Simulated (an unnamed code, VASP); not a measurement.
# Two plane-wave programs on Hg

```
CELL_PARAMETERS angstrom
3.21417 0.00000 0.00000
0.00000 3.21417 0.00000
0.00000 0.00000 3.21417
ATOMIC_POSITIONS crystal
Hg 0.00000 0.00000 0.00000
```

Alike in both runs: task relaxation of cell and atoms; functional PBEsol; k mesh 6 × 6 × 6; occupations gaussian, width 0.1 eV; no spin polarisation.

|  | VASP | unnamed code |
| --- | --- | --- |
| version | VASP 6.6.1 | unnamed code |
| potentials or method | VASP PAW PBE potentials, release 64 (Hg) | scalar-relativistic, plane waves, PAW |
| plane-wave cutoff (eV) | 600 | 420 |
| valence electrons in the cell | 12 | 20 |

```tsv
	VASP	unnamed code	unnamed code less VASP
gap on the k mesh at the Fermi level, each at its own relaxed structure (eV)	none	none	-
relaxed volume (Å³/atom)	25.54	25.41	-0.131
relaxed length of the cell vector where the two differ most in proportion (Å)	2.945	2.940	-0.0051
```

VASP's potentials were made for PBE, not for PBEsol. A gap of «none» marks a metal or a gap that the smearing closes. VASP's potentials hold 12 valence electrons a cell and the unnamed code's 20, so a difference there can come from the potentials and not from the codes.

Spin-orbit coupling is off throughout. Noted on VASP's run: the volume moved by over 15 %.
